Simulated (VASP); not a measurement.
# CdH2O2 (P3m1) in VASP: a series of runs

CdH2O2 is run at these levels: PBEsol; tasks: single point.

All numbers are computed with VASP 6.6.1; they aren't measurements. Logs are shortened: lines on timing, memory, paths and dates and some standing lists are left out, and cuts for length are marked.

**1. The cell of the first run**

The structure is trigonal, space group P3m1 (No. 156). The conventional cell has a = 3.840 Å, b = 3.840 Å, c = 4.619 Å, α = 90.00°, β = 90.00°, γ = 120.00°. Within 2.9 Å of Cd (site symmetry 3m) lie 3 H at 2.22 Å and 6 O at 2.40 to 2.45 Å. H (site symmetry 3m) has 1 O at 1.02 Å within 1.4 Å. Within 1.4 Å of H (site symmetry 3m) lie 1 O at 1.02 Å. O (site symmetry 3m) has 1 H at 1.02 Å within 1.4 Å. Within 1.4 Å of O (site symmetry 3m) lie 1 H at 1.02 Å.

**2. Single point, PBEsol (strain +0.0400 x Voigt [0, 0, 1, 0, 0, 0])**

INCAR reads:

```
SYSTEM = CdH2O2
PREC = Accurate
ENCUT = 520
EDIFF = 1E-6
ISMEAR = 0
SIGMA = 0.05
LREAL = .FALSE.
LASPH = .TRUE.
NELM = 100
ALGO = Normal
ISIF = 2
LWAVE = .FALSE.
LCHARG = .FALSE.
GGA = PS
NBANDS = 21
```

KPOINTS reads:

```
regular mesh
0
G
  9 9 6
  0 0 0
```

POSCAR reads:

```
CdH2O2
1.0
    3.8398216553      0.0000000000      0.0000000000
   -1.9199108277      3.3253830995      0.0000000000
    0.0000000000      0.0000000000      4.6190487200
Cd H O
1 2 2
Direct
    0.3333333333      0.6666666667      0.9873000000
    0.0000000000      0.0000000000      0.0080770000
    0.6666666667      0.3333333333      0.4318850000
    0.0000000000      0.0000000000      0.7861940000
    0.6666666667      0.3333333333      0.2118940000
```

Potentials or basis: VASP PAW PBE potentials, release 64 (Cd, H, O).

Run with:

```
$ cat potpaw_PBE.64/Cd/POTCAR potpaw_PBE.64/H/POTCAR potpaw_PBE.64/O/POTCAR > POTCAR
$ mpirun -np 1 vasp_std > vasp.out
```

OUTCAR:

```text
SYSTEM = CdH2O2
   PREC = Accurate
   ENCUT = 520
   EDIFF = 1E-6
   ISMEAR = 0
   LREAL = .FALSE.
   LASPH = .TRUE.
   NELM = 100
   ISIF = 2
   GGA = PS

 ion  position               nearest neighbor table
   1  0.333  0.667  0.987-   2 2.22   2 2.22   2 2.22   4 2.40   4 2.40   4 2.40   5 2.45   5 2.45
                             5 2.45
   2  0.000  0.000  0.008-   4 1.02   1 2.22   1 2.22   1 2.22
   3  0.667  0.333  0.432-   5 1.02
   4  0.000  0.000  0.786-   2 1.02   1 2.40   1 2.40   1 2.40
   5  0.667  0.333  0.212-   3 1.02   1 2.45   1 2.45   1 2.45

  LATTYP: Found a hexagonal cell.
 ALAT       =     3.8398216553
 C/A-ratio  =     1.2029331398

  Lattice vectors:

 A1 = (   3.8398216553,   0.0000000000,   0.0000000000)
 A2 = (  -1.9199108277,   3.3253830995,   0.0000000000)
 A3 = (   0.0000000000,   0.0000000000,   4.6190487200)

Analysis of symmetry for initial positions (statically):
=====================================================================
 Subroutine PRICEL returns:
 Original cell was already a primitive cell.

 Routine SETGRP: Setting up the symmetry group for a
 hexagonal supercell.

 Subroutine GETGRP returns: Found  6 space group operations
 (whereof  6 operations were pure point group operations)
 out of a pool of 24 trial point group operations.

The static configuration has the point symmetry C_3v.

Analysis of symmetry for dynamics (positions and initial velocities):
=====================================================================
 Subroutine PRICEL returns:
 Original cell was already a primitive cell.

 Routine SETGRP: Setting up the symmetry group for a
 hexagonal supercell.

 Subroutine GETGRP returns: Found  6 space group operations
 (whereof  6 operations were pure point group operations)
 out of a pool of 24 trial point group operations.

The dynamic configuration has the point symmetry C_3v.

 Subroutine INISYM returns: Found  6 space group operations
 (whereof  6 operations are pure point group operations),
 and found     1 'primitive' translations

----------------------------------------------------------------------------------------

                                     Primitive cell

  volume of cell :      58.9801
[... 87 lines left out ...]
   ISTART =      0    job   : 0-new  1-cont  2-samecut
   ICHARG =      2    charge: 1-file 2-atom 10-const
   ISPIN  =      1    spin polarized calculation?
   LNONCOLLINEAR =      F non collinear calculations
   LSORBIT =      F    spin-orbit coupling
   LASPH  =      T    aspherical Exc in radial PAW
   ENCUT  =  520.0 eV  38.22 Ry    6.18 a.u.   7.14  7.14  8.59*2*pi/ulx,y,z
   NELM   =    100;   NELMIN=  2; NELMDL= -5     # of ELM steps
   EDIFF  = 0.1E-05   stopping-criterion for ELM
   LREAL  =      F    real-space projection
   EDIFFG = 0.1E-04   stopping-criterion for IOM
   NSW    =      0    number of steps for IOM
   IBRION =     -1    ionic relax: 0-MD 1-quasi-New 2-CG
   NFREE  =      0    steps in history (QN), initial steepest desc. (CG)
   ISIF   =      2    stress and relaxation
   ISYM   =      2    0-nonsym 1-usesym 2-fastsym
   POTIM  = 0.5000    time-step for ionic-motion
   TEBEG  =    0.0;   TEEND  =   0.0 temperature during run
   PSTRESS=    0.0 pullay stress
   NELECT =      26.0000    total number of electrons
   NUPDOWN=      -1.0000    fix difference up-down
   EMIN   =  10.00;   EMAX   =-10.00  energy-range for DOS
   EFERMI =   0.00;   METHOD = LEGACY
   ISMEAR =     0;   SIGMA  =   0.05  broadening in eV -4-tet -1-fermi 0-gaus
   EFERMI_NEDOS =   21; number of points for ismear=-14 and -15
   IALGO  =     38    algorithm
   IMIX   =      4    mixing-type and parameters
     AMIX     =   0.40;   BMIX     =  1.00
     AMIX_MAG =   1.60;   BMIX_MAG =  1.00
  volume/ion in A,a.u.               =      11.80        79.60
  Fermi-wavevector in a.u.,A,eV,Ry     =   1.245941  2.354487 21.121266  1.552369
  Thomas-Fermi vector in A             =   2.380141
   LORBIT       =      0    0 simple, 1 ext, 2 COOP (PROOUT), +10 PAW based schemes
   GGA     = PS    functional components
   LHFCALC =     F    Hartree Fock is set to
   AEXX    =    0.0000 exact exchange contribution
   IVDW    =     0    specifies the selected vdW correction
   LEPSILON=     F    determine dielectric tensor
   LRPA    =     F    only Hartree local field effects (RPA)
 non-spin polarized calculation
 Gauss-broadening in eV      SIGMA  =   0.05
  energy-cutoff  :      520.00
  volume of cell :       58.98
 maximum number of plane-waves:      1608
 NGX is ok and might be reduce to    30

 number of electron      26.0000001 magnetization

 Free energy of the ion-electron system (eV)
  ---------------------------------------------------
  ext. energy  EPLUGINS =         0.00000000
  ---------------------------------------------------
  free energy    TOTEN  =       -22.43201158 eV

  energy without entropy =      -22.43201158  energy(sigma->0) =      -22.43201158

 E-fermi :  -0.9340     XC(G=0):  -9.2575

 val. band max:       -1.2210916234   @ k =   0.4444  -0.0000   0.0000
 cond. band min:      -0.1068006840   @ k =   0.0000   0.0000   0.0000
 fundamental gap:      1.1142909394
 Fermi energy:        -0.9339785964

 k-point     1 :       0.0000    0.0000    0.0000
  band No.  band energies     occupation
      1     -19.1246      2.00000
      2     -18.1268      2.00000
      3      -8.1069      2.00000
      4      -7.9148      2.00000
      5      -7.9148      2.00000
      6      -7.3510      2.00000
[... 565 lines left out ...]
     20      12.2034      0.00000
     21      13.0096      0.00000

 [... further k-points ...]
[... 5 lines left out ...]
  --------------------------------------------------------------------------------------
  -------------------------------------------------------------------------------------
  Total       -2.1138563     -2.1138563     -4.0219763      0.0000000      0.0000000      0.0000000
  in kB      -57.4223226    -57.4223226   -109.2558768      0.0000000      0.0000000      0.0000000
  external PRESSURE =     -74.7001740 kB  Pullay stress =       0.0000000 kB

 VOLUME and BASIS-vectors are now :
 -----------------------------------------------------------------------------
  energy-cutoff  :      520.00
  volume of cell :       58.98
      direct lattice vectors                 reciprocal lattice vectors
     3.839821655  0.000000000  0.000000000     0.260428762  0.150358616  0.000000000
    -1.919910828  3.325383100  0.000000000     0.000000000  0.300717232  0.000000000
     0.000000000  0.000000000  4.619048720     0.000000000  0.000000000  0.216494794

 POSITION                                       TOTAL-FORCE (eV/Angst)
 -----------------------------------------------------------------------------------
     -0.00000      2.21692      4.56039        -0.000000      0.000000     -0.005438
      0.00000      0.00000      0.03731         0.000000     -0.000000     -1.133191
      1.91991      1.10846      1.99490         0.000000     -0.000000     -1.456812
      0.00000      0.00000      3.63147        -0.000000     -0.000000      1.697781
      1.91991      1.10846      0.97875        -0.000000     -0.000000      0.897661
 -----------------------------------------------------------------------------------
    total drift:                                0.000000      0.000000      0.000251

  FREE ENERGIE OF THE ION-ELECTRON SYSTEM (eV)
  ---------------------------------------------------
  free  energy   TOTEN  =       -22.4320115845 eV

  energy  without entropy=      -22.4320115845  energy(sigma->0) =      -22.43201158
```

OSZICAR:

```text
N       E                     dE             d eps       ncg     rms          rms(c)
DAV:   1     0.161152743733E+03    0.16115E+03   -0.13296E+04  2604   0.115E+03
DAV:   2    -0.163864922018E+02   -0.17754E+03   -0.16992E+03  2935   0.296E+02
DAV:   3    -0.255966223933E+02   -0.92101E+01   -0.91659E+01  3063   0.711E+01
DAV:   4    -0.256490393455E+02   -0.52417E-01   -0.52412E-01  2734   0.574E+00
DAV:   5    -0.256492844560E+02   -0.24511E-03   -0.24511E-03  2974   0.363E-01    0.112E+01
DAV:   6    -0.224715305992E+02    0.31778E+01   -0.10528E+01  3348   0.449E+01    0.769E+00
DAV:   7    -0.224864340603E+02   -0.14903E-01   -0.14386E+00  2664   0.938E+00    0.427E+00
DAV:   8    -0.224466794599E+02    0.39755E-01   -0.31244E-01  2799   0.412E+00    0.105E+00
DAV:   9    -0.224316064887E+02    0.15073E-01   -0.62172E-02  3054   0.173E+00    0.277E-01
DAV:  10    -0.224317333993E+02   -0.12691E-03   -0.83003E-03  2674   0.863E-01    0.117E-01
DAV:  11    -0.224320070179E+02   -0.27362E-03   -0.84238E-04  2797   0.261E-01    0.843E-02
DAV:  12    -0.224320047431E+02    0.22748E-05   -0.47131E-04  2732   0.153E-01    0.306E-02
DAV:  13    -0.224320114863E+02   -0.67432E-05   -0.22974E-05  2824   0.403E-02    0.128E-02
DAV:  14    -0.224320115845E+02   -0.98215E-07   -0.59523E-06  2639   0.160E-02
   1 F= -.22432012E+02 E0= -.22432012E+02  d E =-.166605E-17
```

Run time: 38 s. Hardware: 1 thread of Intel Xeon 8481C, shared host; peak memory 0.22 GiB.

Results:

```
Free energy            : -22.4320 eV
Pressure               : -7.5 GPa
Largest force          : 1.698 eV/Å
Band gap on the k mesh : 1.11 eV (least direct gap 1.56 eV)
```

Forces in eV/Å, atoms in the order of the input:
```
Cd   0.000  0.000 -0.005
H    0.000  0.000 -1.133
H    0.000  0.000 -1.457
O    0.000  0.000  1.698
O    0.000  0.000  0.898
```

Caveat: the cell differs from its parent crystal (strain +0.0400 x Voigt [0, 0, 1, 0, 0, 0]); the stress differs along the axes, from -11 to -6 GPa; the PAW data sets were made with another functional, which shifts forces and pressure a little. A k mesh can miss the band edges.

**3. Single point, PBEsol (strain +0.0100 x Voigt [0, 0, 1, 0, 0, 0])**

INCAR reads:

```
SYSTEM = CdH2O2
PREC     = Accurate       ! precision mode
ENCUT    = 520            ! plane-wave cutoff, eV
EDIFF    = 1E-7           ! SCF threshold, eV
ISMEAR   = 0              ! smearing method
SIGMA    = 0.05           ! smearing width, eV
LREAL    = .FALSE.        ! projectors in reciprocal space
LASPH    = .TRUE.         ! aspherical terms in the spheres
NELM     = 100            ! most SCF steps
ALGO     = Normal         ! electronic algorithm
ISIF     = 2              ! what is computed and relaxed
LWAVE    = .FALSE.        ! write WAVECAR
LCHARG   = .TRUE.         ! write CHGCAR
GGA      = PS             ! functional
LELF     = .TRUE.         ! ELF
LVHAR    = .TRUE.       
NBANDS   = 21             ! bands
```

KPOINTS is that of step 2.

Changes to POSCAR since step 2:

```diff
@@ -4,3 +4,3 @@
    -1.9199108277      3.3253830995      0.0000000000
-    0.0000000000      0.0000000000      4.6190487200
+    0.0000000000      0.0000000000      4.4858069300
 Cd H O
```

Potentials or basis: VASP PAW PBE potentials, release 64 (Cd, H, O).

Run with:

```
$ cat potpaw_PBE.64/Cd/POTCAR potpaw_PBE.64/H/POTCAR potpaw_PBE.64/O/POTCAR > POTCAR
$ mpirun -np 1 vasp_std > vasp.out
```

It took 91 s on 1 thread of Intel Xeon 8481C, shared host; peak memory 0.23 GiB.

Results (log left out):

| Property | Result |
| --- | --- |
| Free energy | -22.5098 eV |
| Pressure | -4.8 GPa |
| Largest force | 0.561 eV/Å |
| Band gap on the k mesh | 1.12 eV (least direct gap 1.63 eV) |

Forces on the atoms (eV/Å):
```
Cd   0.000  0.000 -0.034
H    0.000  0.000 -0.116
H    0.000  0.000 -0.281
O    0.000  0.000  0.561
O    0.000  0.000 -0.130
```

Stress tensor (GPa, compression positive):
```
-5.22  0.00  0.00
 0.00 -5.22  0.00
 0.00  0.00 -3.93
```

Levels at points of the mesh, in eV from the valence-band top:
```csv
k point,band 9,band 10,band 11,band 12,band 13,band 14,band 15,band 16,band 17,band 18
"(0.00, 0.00, 0.00)",-3.72,-0.92,-0.92,-0.50,-0.50,1.12,6.05,9.86,10.73,10.73
"(0.00, 0.00, 0.50)",-4.49,-1.03,-1.03,-0.36,-0.36,2.94,4.69,10.00,10.76,10.76
```

Caveat: the cell differs from its parent crystal (strain +0.0100 x Voigt [0, 0, 1, 0, 0, 0]); the cell stands under tension; the PAW data sets were made with another functional, which shifts forces and pressure a little. A k mesh can miss the band edges.
